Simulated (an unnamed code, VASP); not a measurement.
# One calculation of Ti, two programs

INCAR

```
PREC = Accurate ; ENCUT = 500
EDIFF = 1E-6 ; ISMEAR = 0
SIGMA = 0.15 ; LREAL = False
LASPH = True ; NELM = 120
ALGO = Normal ; ISIF = 2
LWAVE = False ; LCHARG = True
GGA = PE ; LELF = True
LVHAR = True ; NBANDS = 25
GGA_COMPAT = False
```

Contents of KPOINTS:

```
Automatic mesh
0
Gamma
  12 12 14
```

File POSCAR:

```
Ti
1.0
    4.5790987804      0.0000000000      0.0000000000
   -2.2895493902      3.9656158702      0.0000000000
    0.0000000000      0.0000000000      2.8317615649
Ti
3
Direct
    0.0000000000      0.0000000000      0.0000000000
    0.3333333333      0.6666666667      0.4745741305
    0.6666666667      0.3333333333      0.5254258695
```

Input for the unnamed code:

```yaml
crystal:
  lattice:
    - [4.5790987804, 0.0, 0.0]
    - [-2.2895493902, 3.9656158702, 0.0]
    - [0.0, 0.0, 2.8317615649]
  atoms:
    - { symbol: Ti, position: [0.0, 0.0, 0.0] }
    - { symbol: Ti, position: [0.3333333333, 0.6666666667, 0.4745741305] }
    - { symbol: Ti, position: [0.6666666667, 0.3333333333, 0.5254258695] }
basis:
  ecutwfc: 520.0
kpoints:
  mp_grid: { grid: [12, 12, 14] }
hamiltonian:
  xc: pbe
  pseudopotentials: { kind: paw, paw: { folder: soft_1 } }
scf:
  occupations: { method: gaussian, width: 0.15 }
output:
  forces: true
  stress: true
  eigenvalues: true
```

Change from the starting cell: mode 4 frozen in at -0.072 Å and mode 5 at +0.000 Å (largest displacements).

Alike in both runs: task single point; functional PBE; k mesh 12 × 12 × 14; occupations gaussian, width 0.15 eV; no spin polarisation.

|  | VASP | unnamed code |
| --- | --- | --- |
| version | VASP 6.6.1 | unnamed code |
| potentials or method | VASP PAW PBE potentials, release 64 (Ti_sv) | scalar-relativistic, plane waves, PAW |
| plane-wave cutoff (eV) | 500 | 520 |
| valence electrons in the cell | 36 | 36 |

The unnamed code gave:

```
gap on the k mesh at the Fermi level (eV)                     : none
pressure (GPa)                                                : 0.1
traceless stress, the component that is largest in VASP (GPa) : 0.23
rms of the force components (eV/Å)                            : 0.112
```

Q: Which values does VASP return?

A: gap on the k mesh at the Fermi level (eV): none; pressure (GPa): -0.2; traceless stress, the component that is largest in VASP (GPa): 0.24; rms of the force components (eV/Å): 0.111.

Atom by atom the forces differ by 0.001 eV/Å (rms over components). A gap of «none» marks a metal or a gap that the smearing closes. The functional is the same, so the differences come from potentials, cutoffs and numerics.

Cost of the runs:

- unnamed code: 20 s of wall time on 2 threads of an Arm Neoverse N1, started by `dft run input.yaml --threads 2 --pin off --max-ram 4096MiB --backend cpu --events-out ev --progress --plain --runs-dir out`.

Each run was timed once on a shared host, so it is rough. A time includes anything else that the run computed. The unnamed code was a development build. These times show the scale of the cost.
